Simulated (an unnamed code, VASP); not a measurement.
LaO4 in VASP and in the unnamed code

```
La O
1.0
    -2.19559    2.19559    3.10146
     2.19559   -2.19559    3.10146
     2.19559    2.19559   -3.10146
La O
1 4
Direct
  0.00000 0.00000 0.00000
  0.75000 0.25000 0.50000
  0.25000 0.75000 0.50000
  0.40167 0.40167 0.00000
  0.59833 0.59833 0.00000
```

Change from the starting cell: species swapped into the SrAl4 type (I4/mmm, No. 139).

Alike in both runs: task relaxation of cell and atoms; functional PBE; k mesh 12 × 12 × 12; occupations gaussian, width 0.1 eV; no spin polarisation.

|  | VASP | unnamed code |
| --- | --- | --- |
| version | VASP 6.6.1 | unnamed code |
| potentials or method | VASP PAW PBE potentials, release 64 (La, O) | scalar-relativistic, plane waves, PAW |
| plane-wave cutoff (eV) | 600 | 420 |
| valence electrons in the cell | 35 | 35 |

The unnamed code gave:

```
gap on the k mesh at the Fermi level, each at its own relaxed structure (eV)  : none
relaxed volume (Å³/atom)                                                      : 11.99
relaxed length of the cell vector where the two differ most in proportion (Å) : 4.391
```

Task: Estimate VASP's values.

Result: gap on the k mesh at the Fermi level, each at its own relaxed structure (eV): none; relaxed volume (Å³/atom): 11.96; relaxed length of the cell vector where the two differ most in proportion (Å): 4.388.

A gap of «none» marks a metal or a gap that the smearing closes.

Spin-orbit coupling is off throughout. Noted on VASP's run: the standard files for N, O and F lose accuracy on very short bonds.

Cost of the runs:

- unnamed code: 106 s of wall time on 1 thread of an AMD EPYC 7R43 (Zen 3), started by `dft run input.yaml --threads 1 --pin off --max-ram 2560MiB --backend cpu --events-out ev --progress --plain --runs-dir out`.

Each run was timed once on a shared host, so it is rough. The unnamed code's time covers its whole relaxation, of 7 steps. The unnamed code was a development build.
